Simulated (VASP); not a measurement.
Runs of VASP 6.6.1 on Ba. The structure is that of space group Pm-3m (No. 221), or close to it. The cells are those of the table. This isn't the form of Ba at room conditions, which is bcc.

| cell | pressure (GPa) |
| --- | --- |
| a = 3.950 Å, 1 atom | (b) |
| a = 3.883 Å, 1 atom | (a) |
| a = 4.015 Å, 1 atom | -0.2 |
| a = 3.917 Å, 1 atom | 0.3 |
| a = 3.983 Å, 1 atom | -0.1 |

Alike in all rows: task single point; level PBE; potentials or basis VASP PAW PBE potentials, release 64 (Ba_sv); no spin polarisation; k mesh 13 × 13 × 13; cutoff (eV) 520; smearing fermi-dirac 0.05 eV.

Task: Estimate the missing entries.

Result: (a) 0.6; (b) 0.1.

Timing: 5 timed runs behind this (PBE single point) needed 62 to 79 s of wall time each (median 73 s), on one MPI rank of Intel Xeon 8259CL. The hosts were shared with other jobs, which can slow a run.
